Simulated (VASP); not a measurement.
Set up this calculation in VASP 6.6.1, as the native input.

- Task: single point
- Functional: PBEsol
- Potentials or basis: VASP PAW PBE potentials, release 64 (Li_sv)
- Cutoff: 750 eV
- k mesh: 12 × 12 × 12
- Occupations: gaussian, width 0.1 eV
- Spin: no spin polarisation
- Dipole correction: no
- Further INCAR settings: ALGO = Normal; EDIFF = 1e-06; NBANDS = 8

The structure of Li lies in POSCAR:

```
Li
1.0
    3.5185765078      0.0000000000      0.0000000000
    0.0000000000      3.5185765078      0.0000000000
    0.0000000000      0.0000000000      3.5185765078
Li
1
Direct
    0.0000000000      0.0000000000      0.0000000000
```

This isn't the form of Li at room conditions, which is bcc.

This cell differs from its parent crystal: K replaced by Li, lengths x 0.778, strained.

One way to write it, as run:

INCAR

```
  ALGO = Normal
  EDIFF = 1E-6
  ENCUT = 750
  GGA = PS
  GGA_COMPAT = F
  ISIF = 2
  ISMEAR = 0
  LASPH = T
  LCHARG = F
  LREAL = F
  LWAVE = F
  NBANDS = 8
  NELM = 120
  PREC = Accurate
  SIGMA = 0.1
```

KPOINTS

```
k-points
0
Gamma
  12 12 12
```

Potentials or basis: VASP PAW PBE potentials, release 64 (Li_sv).

Launch:

```bash
$ cat potpaw_PBE.64/Li_sv/POTCAR > POTCAR
$ mpirun -np 1 vasp_std > vasp.out
```

It gave:

```json
{"Pressure": "-2.6 GPa", "Band gap on the k mesh": "zero (an odd number of electrons rules out a gap without spin polarisation)"}
```

Caveat: the cell differs from its parent crystal (K replaced by Li, lengths x 0.778, strained); the PAW data sets were made with another functional, which shifts forces and pressure a little.

Wall time 9.6 s on 1 thread of Intel Xeon 8481C (shared host), peak memory 0.18 GiB.
